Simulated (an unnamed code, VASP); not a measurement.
## One calculation of BC5, two programs

```
B C
1.0
     2.85628    0.00000    0.00000
    -1.42814    2.47361    0.00000
     0.00000    0.00000   13.54779
B C
1 5
Direct
  0.00000 0.00000 0.00000
  0.66667 0.33333 0.85337
  0.00000 0.00000 0.67605
  0.66667 0.33333 0.50000
  0.00000 0.00000 0.32395
  0.66667 0.33333 0.14663
```

Change from the starting cell: species swapped into the Ca5Mg type (P-6m2, No. 187).

Alike in both runs: task single point; functional PBE; k mesh 6 × 6 × 2; occupations gaussian, width 0.1 eV; collinear spin.

```csv
,VASP,unnamed code
version,VASP 6.6.1,unnamed code
potentials or method,"VASP PAW PBE potentials, release 64 (B, C)","scalar-relativistic, plane waves, PAW"
plane-wave cutoff (eV),520,420
valence electrons in the cell,23,23
```

The unnamed code gave:

- gap on the k mesh at the Fermi level (eV): none
- pressure (GPa): -26.0
- traceless stress, the component that is largest in VASP (GPa): -1.15
- rms of the force components (eV/Å): 0.414
- net moment per atom (μB): 0.00

Problem. What did VASP give for the same quantities?

Solution. gap on the k mesh at the Fermi level (eV): none; pressure (GPa): -26.1; traceless stress, the component that is largest in VASP (GPa): -1.14; rms of the force components (eV/Å): 0.413; net moment per atom (μB): 0.00.

Atom by atom the forces differ by 0.001 eV/Å (rms over components). A gap of «none» marks a metal or a gap that the smearing closes. The functional is the same, so the differences come from potentials, cutoffs and numerics. The unnamed code's warnings: seeded moment not kept.

The k mesh is coarse, so the values compare programs but aren't converged.

Time and hardware:

- unnamed code: 6.2 s of wall time on 1 thread of an AMD EPYC 9R45 (Zen 5), started by `dft run input.yaml --threads 1 --pin off --max-ram 2560MiB --backend cpu --events-out ev --progress --plain --runs-dir out`.

Each run was timed once on a host shared with other jobs, which can slow it. A run may also have computed things that aren't shown. The unnamed code was a development build.
